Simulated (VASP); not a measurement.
# Nb3In in VASP: a series of runs

The runs below take Nb3In through single point, with PBEsol.

All numbers are computed with VASP 6.6.1; they aren't measurements. Logs are shortened: lines on timing, memory, paths and dates and some standing lists are left out, and cuts for length are marked.

### 1 The cell of the first run

The cell holds a disordered packing, 8 atoms: a = 5.918 Å, b = 4.662 Å, c = 5.980 Å, α = 99.52°, β = 88.21°, γ = 94.74°.

### 2 Single point, PBEsol

File INCAR:

```
  PREC = Accurate
  ENCUT = 400
  EDIFF = 1E-6
  ISMEAR = -1
  SIGMA = 0.05
  LREAL = F
  LASPH = T
  NELM = 120
  ALGO = Normal
  ISIF = 2
  LWAVE = F
  LCHARG = F
  GGA = PS
  NBANDS = 62
  GGA_COMPAT = F
```

File KPOINTS:

```
regular mesh
0
Gamma
  3 3 3
```

File POSCAR:

```
Nb3In
1.0
    5.8999750000     -0.1411390000     -0.4361260000
   -0.2999490000      4.6402220000     -0.3327390000
    0.6130290000     -0.5295720000      5.9248010000
Nb In
6 2
Direct
    0.7094334090      0.8850617597      0.4361849317
    0.9905809103      0.4217004163      0.4367526040
    0.5606095209      0.9612218584      0.9088923641
    0.5647342793      0.4175498703      0.6644196874
    0.1651546030      0.7000578221      0.0871306490
    0.2049450710      0.9677764731      0.5844548787
    0.9859864995      0.1689613931      0.9798804032
    0.3923881397      0.3208491562      0.2495072319
```

Potentials or basis: VASP PAW PBE potentials, release 64 (Nb_sv, In_d).

The run is started by

```bash
$ cat potpaw_PBE.64/Nb_sv/POTCAR potpaw_PBE.64/In_d/POTCAR > POTCAR
$ mpirun -np 1 vasp_std > vasp.out
```

OUTCAR:

```text
PREC = Accurate
   ENCUT = 400
   EDIFF = 1E-6
   ISMEAR = -1
   LREAL = F
   LASPH = T
   NELM = 120
   ISIF = 2
   GGA = PS

 ion  position               nearest neighbor table
   1  0.709  0.885  0.436-   4 2.81   4 2.82   2 2.83   2 2.89   3 2.91   8 3.17   8 3.23   7 3.53

   2  0.991  0.422  0.437-   8 2.64   6 2.77   5 2.77   7 2.79   4 2.83   6 2.83   1 2.83   1 2.89

   3  0.561  0.961  0.909-   8 2.64   7 2.64   4 2.71   4 2.77   5 2.81   1 2.91   6 2.91
   4  0.565  0.418  0.664-   8 2.67   3 2.71   3 2.77   1 2.81   1 2.82   2 2.83   6 2.86
   5  0.165  0.700  0.087-   7 2.60   8 2.63   7 2.68   2 2.77   3 2.81   6 3.04   8 3.10
   6  0.205  0.968  0.584-   7 2.72   2 2.77   2 2.83   4 2.86   3 2.91   8 2.93   5 3.04
   7  0.986  0.169  0.980-   5 2.60   3 2.64   5 2.68   6 2.72   2 2.79   8 2.91   1 3.53   8 3.89

   8  0.392  0.321  0.250-   5 2.63   3 2.64   2 2.64   4 2.67   7 2.91   6 2.93   5 3.10   1 3.17
                             1 3.23   7 3.89

  LATTYP: Found a triclinic cell.
 ALAT       =     7.2244856170
 B/A-ratio  =     1.8122118854
 C/A-ratio  =     0.6452772639
 COS(alpha) =     0.0008788255
 COS(beta)  =     0.5775945440
 COS(gamma) =     0.7293500096

  Lattice vectors:

 A1 = (   5.6000260000,   4.4990830000,  -0.7688650000)
 A2 = (  11.1869210000,   0.2472940000,  -6.7970530000)
 A3 = (  -0.2999490000,   4.6402220000,  -0.3327390000)

Analysis of symmetry for initial positions (statically):
=====================================================================
 Subroutine PRICEL returns:
 Original cell was already a primitive cell.

 Routine SETGRP: Setting up the symmetry group for a
 triclinic supercell.

 Subroutine GETGRP returns: Found  1 space group operations
 (whereof  1 operations were pure point group operations)
 out of a pool of  2 trial point group operations.

The static configuration has the point symmetry C_1 .

Analysis of symmetry for dynamics (positions and initial velocities):
=====================================================================
 Subroutine PRICEL returns:
 Original cell was already a primitive cell.

 Routine SETGRP: Setting up the symmetry group for a
 triclinic supercell.

 Subroutine GETGRP returns: Found  1 space group operations
 (whereof  1 operations were pure point group operations)
 out of a pool of  2 trial point group operations.

The dynamic configuration has the point symmetry C_1 .

 Subroutine INISYM returns: Found  1 space group operations
 (whereof  1 operations are pure point group operations),
 and found     1 'primitive' translations

----------------------------------------------------------------------------------------

                                     Primitive cell

  volume of cell :     162.1141

  direct lattice vectors                    reciprocal lattice vectors
     5.899975000 -0.141139000 -0.436126000     0.168499750  0.009704027 -0.016567012
    -0.299949000  4.640222000 -0.332739000     0.006582899  0.217276221  0.018739515
     0.613029000 -0.529572000  5.924801000     0.012773004  0.012916628  0.168614956

  length of vectors
     5.917755580  4.661796312  5.979926249     0.169590093  0.218182172  0.169590661

  position of ions in fractional coordinates (direct lattice)
     0.709433409  0.885061760  0.436184932
     0.990580910  0.421700416  0.436752604
     0.560609521  0.961221858  0.908892364
     0.564734279  0.417549870  0.664419687
     0.165154603  0.700057822  0.087130649
     0.204945071  0.967776473  0.584454879
     0.985986500  0.168961393  0.979880403
     0.392388140  0.320849156  0.249507232

  ion indices of the primitive-cell ions
   primitive index   ion index
                 1           1
                 2           2
                 3           3
                 4           4
                 5           5
                 6           6
                 7           7
                 8           8

----------------------------------------------------------------------------------------

 KPOINTS: regular mesh

Automatic generation of k-mesh.
 Grid dimensions read from file:
 generate k-points for:    3    3    3

 Generating k-lattice:

  Cartesian coordinates                     Fractional coordinates (reciprocal lattice)
     0.056166583  0.003234676 -0.005522337     0.333333333  0.000000000  0.000000000
     0.002194300  0.072425407  0.006246505     0.000000000  0.333333333  0.000000000
     0.004257668  0.004305543  0.056204985    -0.000000000 -0.000000000  0.333333333

  Length of vectors
     0.056530031  0.072727391  0.056530220

  Shift w.r.t. Gamma in fractional coordinates (k-lattice)
     0.000000000  0.000000000  0.000000000

 Subroutine IBZKPT returns following result:
 ===========================================

 Found     14 irreducible k-points:

 Following reciprocal coordinates:
            Coordinates               Weight
  0.000000  0.000000  0.000000      1.000000
  0.333333 -0.000000  0.000000      2.000000
 -0.000000  0.333333 -0.000000      2.000000
  0.333333  0.333333 -0.000000      2.000000
 -0.333333  0.333333 -0.000000      2.000000
 -0.000000 -0.000000  0.333333      2.000000
  0.333333 -0.000000  0.333333      2.000000
 -0.333333 -0.000000  0.333333      2.000000
 -0.000000  0.333333  0.333333      2.000000
  0.333333  0.333333  0.333333      2.000000
 -0.333333  0.333333  0.333333      2.000000
 -0.000000 -0.333333  0.333333      2.000000
  0.333333 -0.333333  0.333333      2.000000
 -0.333333 -0.333333  0.333333      2.000000
   k-points           NKPTS =     14   k-points in BZ     NKDIM =     14   number of bands    NBANDS=     62
   number of dos      NEDOS =    301   number of ions     NIONS =      8
   total plane-waves  NPLWV =  48000
   dimension x,y,z NGX =    40 NGY =   30 NGZ =   40
   dimension x,y,z NGXF=    80 NGYF=   60 NGZF=   80
   ions per type =               6   2
   NGX,Y,Z   is equivalent  to a cutoff of  11.24, 10.70, 11.12 a.u.
   NGXF,Y,Z  is equivalent  to a cutoff of  22.47, 21.40, 22.24 a.u.
 SYSTEM =  unknown system
   PREC   = accura    normal or accurate (medium, high low for compatibility)
   ISTART =      0    job   : 0-new  1-cont  2-samecut
   ICHARG =      2    charge: 1-file 2-atom 10-const
   ISPIN  =      1    spin polarized calculation?
   LNONCOLLINEAR =      F non collinear calculations
   LSORBIT =      F    spin-orbit coupling
   LASPH  =      T    aspherical Exc in radial PAW
   ENCUT  =  400.0 eV  29.40 Ry    5.42 a.u.   9.65  7.60  9.75*2*pi/ulx,y,z
   NELM   =    120;   NELMIN=  2; NELMDL= -5     # of ELM steps
   EDIFF  = 0.1E-05   stopping-criterion for ELM
   LREAL  =      F    real-space projection
   EDIFFG = 0.1E-04   stopping-criterion for IOM
   NSW    =      0    number of steps for IOM
   IBRION =     -1    ionic relax: 0-MD 1-quasi-New 2-CG
   NFREE  =      0    steps in history (QN), initial steepest desc. (CG)
   ISIF   =      2    stress and relaxation
   ISYM   =      2    0-nonsym 1-usesym 2-fastsym
   POTIM  = 0.5000    time-step for ionic-motion
   TEBEG  =    0.0;   TEEND  =   0.0 temperature during run
   PSTRESS=    0.0 pullay stress
   NELECT =     104.0000    total number of electrons
   NUPDOWN=      -1.0000    fix difference up-down
   EMIN   =  10.00;   EMAX   =-10.00  energy-range for DOS
   EFERMI =   0.00;   METHOD = LEGACY
   ISMEAR =    -1;   SIGMA  =   0.05  broadening in eV -4-tet -1-fermi 0-gaus
   EFERMI_NEDOS =   21; number of points for ismear=-14 and -15
   IALGO  =     38    algorithm
   IMIX   =      4    mixing-type and parameters
     AMIX     =   0.40;   BMIX     =  1.00
     AMIX_MAG =   1.60;   BMIX_MAG =  1.00
  volume/ion in A,a.u.               =      20.26       136.75
  Fermi-wavevector in a.u.,A,eV,Ry     =   1.411927  2.668156 27.123744  1.993539
  Thomas-Fermi vector in A             =   2.533728
   LORBIT       =      0    0 simple, 1 ext, 2 COOP (PROOUT), +10 PAW based schemes
   GGA     = PS    functional components
   LHFCALC =     F    Hartree Fock is set to
   AEXX    =    0.0000 exact exchange contribution
   IVDW    =     0    specifies the selected vdW correction
   LEPSILON=     F    determine dielectric tensor
   LRPA    =     F    only Hartree local field effects (RPA)
 non-spin polarized calculation
  energy-cutoff  :      400.00
  volume of cell :      162.11
 maximum number of plane-waves:      2967
 NGX is ok and might be reduce to    40

 number of electron     104.0000005 magnetization

 Free energy of the ion-electron system (eV)
  ---------------------------------------------------
  ext. energy  EPLUGINS =         0.00000000
  ---------------------------------------------------
  free energy    TOTEN  =       -64.75462882 eV

  energy without entropy =      -64.67328430  energy(sigma->0) =      -64.71395656

 E-fermi :   9.8489     XC(G=0): -11.8100

 val. band max:        9.8467621615   @ k =  -0.0000   0.3333   0.3333
 cond. band min:       9.8559203488   @ k =   0.0000   0.0000   0.0000
 fundamental gap:      0.0091581873
 Fermi energy:         9.8489226617

 k-point     1 :       0.0000    0.0000    0.0000
  band No.  band energies     occupation
      1     -44.8742      2.00000
      2     -44.8245      2.00000
      3     -44.6893      2.00000
      4     -44.6188      2.00000
      5     -44.4830      2.00000
      6     -44.4109      2.00000
[... 54 lines left out ...]
     61      11.9678      0.00000
     62      12.4674      0.00000

 k-point     2 :       0.3333   -0.0000    0.0000
  band No.  band energies     occupation
      1     -44.8630      2.00000
      2     -44.8310      2.00000
      3     -44.6974      2.00000
      4     -44.6180      2.00000
      5     -44.4817      2.00000
      6     -44.4097      2.00000
[... 769 lines left out ...]
     61      11.8646      0.00000
     62      12.3555      0.00000

 k-point    14 :      -0.3333   -0.3333    0.3333
  band No.  band energies     occupation
      1     -44.8392      2.00000
      2     -44.8291      2.00000
      3     -44.6886      2.00000
      4     -44.5979      2.00000
      5     -44.5226      2.00000
      6     -44.4250      2.00000
[... 54 lines left out ...]
     61      11.7783      0.00000
     62      11.9859      0.00000

------------------------ aborting loop because EDIFF is reached ----------------------------------------

  FORCE on cell =-STRESS in cart. coord.  units (eV):
  Direction    XX          YY          ZZ          XY          YZ          ZX
  --------------------------------------------------------------------------------------
  -------------------------------------------------------------------------------------
  Total        2.5332340      4.7551551      2.5394493     -0.1957409      3.4817500     -0.2819152
  in kB       25.0360120     46.9953104     25.0974373     -1.9345116     34.4102172     -2.7861745
  external PRESSURE =      32.3762532 kB  Pullay stress =       0.0000000 kB

 VOLUME and BASIS-vectors are now :
 -----------------------------------------------------------------------------
  energy-cutoff  :      400.00
  volume of cell :      162.11
      direct lattice vectors                 reciprocal lattice vectors
     5.899975000 -0.141139000 -0.436126000     0.168499750  0.009704027 -0.016567012
    -0.299949000  4.640222000 -0.332739000     0.006582899  0.217276221  0.018739515
     0.613029000 -0.529572000  5.924801000     0.012773004  0.012916628  0.168614956

 POSITION                                       TOTAL-FORCE (eV/Angst)
 -----------------------------------------------------------------------------------
      4.18756      3.77576      1.98041        -0.358452      0.187237     -0.203342
      5.98566      1.58568      2.01534        -1.324039      0.206311      1.656488
      3.57644      3.89984      4.82067        -0.828945     -1.720253     -1.637193
      3.61398      1.50596      3.55132         0.173150      0.262066      2.335763
      0.81784      3.17897      0.21127         0.546643      2.278094     -0.342222
      1.27717      4.15226      3.05138         0.494794     -0.719783     -0.789595
      6.36731      0.12594      5.31936        -1.080594     -0.165303     -0.866168
      2.37180      1.30130      1.20039         2.377443     -0.328369     -0.153732
 -----------------------------------------------------------------------------------
    total drift:                                0.000058     -0.000100      0.001176

  FREE ENERGIE OF THE ION-ELECTRON SYSTEM (eV)
  ---------------------------------------------------
  free  energy   TOTEN  =       -64.7546288237 eV

  energy  without entropy=      -64.6732843030  energy(sigma->0) =      -64.71395656
```

It took 2.2 min on 1 thread of Intel Xeon 8481C, shared host; peak memory 0.25 GiB.

Results:

| Quantity | Value |
| --- | --- |
| Free energy | -64.7546 eV |
| Pressure | 3.2 GPa |
| Largest force | 2.515 eV/Å |
| Band gap on the k mesh | zero (bands 52 and 53 overlap by 0.16 eV) |

Forces on the atoms (eV/Å):
```
Nb  -0.358  0.187 -0.203
Nb  -1.324  0.206  1.656
Nb  -0.829 -1.720 -1.637
Nb   0.173  0.262  2.336
Nb   0.547  2.278 -0.342
Nb   0.495 -0.720 -0.790
In  -1.081 -0.165 -0.866
In   2.377 -0.328 -0.154
```

Caveat: the k points lie up to 0.46 Å⁻¹ apart; the PAW data sets were made with another functional, which shifts forces and pressure a little; spin-orbit coupling is left out, which moves the levels of the heavy elements.

### 3 Single point, PBEsol

INCAR is that of step 2.

KPOINTS is that of step 2.

File POSCAR:

```
Nb3In
1.0
    5.8999750000     -0.1411390000     -0.4361260000
   -0.2999490000      4.6402220000     -0.3327390000
    0.6130290000     -0.5295720000      5.9248010000
Nb In
6 2
Direct
    0.7041157278      0.8858546273      0.4333498389
    0.9926357186      0.4310890765      0.4468937258
    0.5577675414      0.9497250729      0.8984999661
    0.5664891002      0.4230234880      0.6740088043
    0.1671771714      0.7056100067      0.0906937261
    0.2080105943      0.9611770024      0.5793343782
    0.9817444564      0.1725244478      0.9785096402
    0.3960330675      0.3147686691      0.2468763305
```

Potentials or basis: VASP PAW PBE potentials, release 64 (Nb_sv, In_d).

The run is started by

```bash
$ cat potpaw_PBE.64/Nb_sv/POTCAR potpaw_PBE.64/In_d/POTCAR > POTCAR
$ mpirun -np 1 vasp_std > vasp.out
```

It took 1.7 min on 1 thread of Intel Xeon 8481C, shared host; peak memory 0.25 GiB.

The run converged. Its results:

```yaml
Free_energy: -65.2989 eV
Pressure: 1.9 GPa
Largest_force: 2.137 eV/Å
Band_gap_on_the_k_mesh: zero (bands 52 and 53 overlap by 0.17 eV)
```

Forces on the atoms (eV/Å):
```
Nb  -0.244  0.300 -0.253
Nb  -1.100 -0.065  1.356
Nb  -0.662 -1.440 -1.091
Nb  -0.036 -0.092  1.578
Nb   0.495  1.975 -0.320
Nb   0.349 -0.512 -0.580
In  -0.936 -0.034 -0.692
In   2.133 -0.132  0.001
```

Stress tensor (GPa, compression positive):
```
 0.65  0.52 -0.18
 0.52  4.54  3.05
-0.18  3.05  0.47
```

Levels at points of the mesh, in eV from the Fermi level:
| k point | band 49 | band 50 | band 51 | band 52 | band 53 | band 54 | band 55 | band 56 |
| --- | --- | --- | --- | --- | --- | --- | --- | --- |
| (0.00, 0.00, 0.00) | -0.87 | -0.68 | -0.38 | -0.27 | -0.05 | 0.24 | 0.30 | 0.77 |

Caveat: the k points lie up to 0.46 Å⁻¹ apart; the PAW data sets were made with another functional, which shifts forces and pressure a little; spin-orbit coupling is left out, which moves the levels of the heavy elements.

### 4 Single point, PBEsol

File INCAR:

```
SYSTEM = Nb3In
PREC = Accurate ; ENCUT = 400
EDIFF = 1E-6 ; ISMEAR = -1
SIGMA = 0.05 ; LREAL = .FALSE.
LASPH = .TRUE. ; NELM = 120
ALGO = Normal ; ISIF = 2
LWAVE = .FALSE. ; LCHARG = .FALSE.
GGA = PS ; NBANDS = 62
GGA_COMPAT = .FALSE.
```

File KPOINTS:

```
Automatic mesh
0
G
  3 3 3
  0 0 0
```

File POSCAR:

```
Nb3In
1.0
    5.8999750000     -0.1411390000     -0.4361260000
   -0.2999490000      4.6402220000     -0.3327390000
    0.6130290000     -0.5295720000      5.9248010000
Nb In
6 2
Direct
    0.6980776831      0.8879504721      0.4294984051
    0.9899650801      0.4405295011      0.4619164182
    0.5524847871      0.9305016075      0.8833017606
    0.5674725690      0.4286799948      0.6897963483
    0.1716745049      0.7207907502      0.0937854130
    0.2124498169      0.9517894797      0.5718533616
    0.9747634028      0.1757122368      0.9747336624
    0.4063084040      0.3085367228      0.2446880257
```

The run is started by

```bash
$ cat potpaw_PBE.64/Nb_sv/POTCAR potpaw_PBE.64/In_d/POTCAR > POTCAR
$ mpirun -np 1 vasp_std > vasp.out
```

Run time: 97 s. Hardware: 1 thread of Intel Xeon 8481C, shared host; peak memory 0.24 GiB.

Results (log left out):

```yaml
Free_energy: -65.9514 eV
Pressure: 0.2 GPa
Largest_force: 1.459 eV/Å
Band_gap_on_the_k_mesh: zero (bands 52 and 53 overlap by 0.16 eV)
```

Forces in eV/Å, atoms in the order of the input:
```
Nb   0.077  0.269 -0.407
Nb  -0.590 -0.532  0.718
Nb  -0.262 -0.721 -0.257
Nb  -0.301 -0.699  0.828
Nb   0.342  0.911 -0.127
Nb   0.053 -0.162 -0.372
In  -0.708  0.484 -0.428
In   1.388  0.450  0.045
```

Stress tensor (GPa, compression positive):
```
-1.64  1.35 -0.21
 1.35  4.95  2.15
-0.21  2.15 -2.56
```

Levels at points of the mesh, in eV from the Fermi level:
```
           k point  band 48  band 49  band 50  band 51  band 52  band 53  band 54  band 55  band 56  band 57
(0.00, 0.00, 0.00)    -1.03    -1.01    -0.77    -0.38    -0.30     0.04     0.14     0.34     0.58     0.93
```

Caveat: the k points lie up to 0.46 Å⁻¹ apart; the PAW data sets were made with another functional, which shifts forces and pressure a little; spin-orbit coupling is left out, which moves the levels of the heavy elements.

### 5 Summary

| cell | gap on the mesh (eV) | pressure (GPa) | largest force (eV/Å) |
| --- | --- | --- | --- |
| as given, atomic positions A | none | 3.2 | 2.52 |
| as given, atomic positions B | none | 1.9 | 2.14 |
| as given, atomic positions C | none | 0.2 | 1.46 |

Alike in all rows: task single point; level PBEsol; potentials or basis VASP PAW PBE potentials, release 64 (Nb_sv, In_d); no spin polarisation; k mesh 3 × 3 × 3; cutoff (eV) 400; smearing fermi-dirac 0.05 eV.

Caveats: all runs use coarse meshes; the PAW data sets were made with another functional, which shifts forces and pressure a little; spin-orbit coupling is left out, which moves the levels of the heavy elements.

Absolute energies hang on the potentials; compare differences alone.

The gap in the log of VASP goes by the Fermi energy; the results here count the filled bands.